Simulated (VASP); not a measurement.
Set up this calculation in VASP 6.6.1, as the native input.

| Property | Result |
| --- | --- |
| Task | single point |
| Functional | PBE |
| Potentials or basis | VASP PAW PBE potentials, release 64 (Sr_sv, B, Pt) |
| Cutoff | 500 eV |
| k mesh | 6 × 6 × 2 |
| Occupations | gaussian, width 0.1 eV |
| Spin | no spin polarisation |
| Dipole correction | no |
| Further INCAR settings | ALGO = Normal; EDIFF = 1e-06; NBANDS = 25 |

The structure of SrB4Pt lies in POSCAR:

```
SrB4Pt
1.0
    3.1354781744      0.0000000000      0.0000000000
    0.0000000000      3.1354781744      0.0000000000
    0.0000000000      0.0000000000      8.7763606640
Sr B Pt
1 4 1
Direct
    0.0000000000      0.0000000000      0.5000000000
    0.5000000000      0.5000000000      0.2762808863
    0.5000000000      0.5000000000      0.9063693733
    0.5000000000      0.5000000000      0.0936306267
    0.5000000000      0.5000000000      0.7237191137
    0.0000000000      0.0000000000      0.0000000000
```

The cell was generated, and may not be a known phase.

These files were run (other wordings do the same):

INCAR

```
SYSTEM = SrB4Pt
PREC = Accurate ; ENCUT = 500
EDIFF = 1E-6 ; ISMEAR = 0
SIGMA = 0.1 ; LREAL = .False.
LASPH = .True. ; NELM = 120
ALGO = Normal ; ISIF = 2
LWAVE = .False. ; LCHARG = .False.
GGA = PE ; NBANDS = 25
GGA_COMPAT = .False.
```

KPOINTS

```
Automatic mesh
0
Gamma
  6 6 2
  0 0 0
```

Potentials or basis: VASP PAW PBE potentials, release 64 (Sr_sv, B, Pt).

Run with:

```bash
$ cat potpaw_PBE.64/Sr_sv/POTCAR potpaw_PBE.64/B/POTCAR potpaw_PBE.64/Pt/POTCAR > POTCAR
$ mpirun -np 1 vasp_std > vasp.out
```

Results of the run:

- Pressure: 0.0 GPa
- Largest force: 0.021 eV/Å
- Band gap on the k mesh: zero (bands 16 and 17 overlap by 1.44 eV)

Caveat: spin-orbit coupling is left out, which moves the levels of the heavy elements.

Wall time 53 s on 1 thread of Intel Xeon 8481C, on a shared host, peak memory 0.21 GiB.
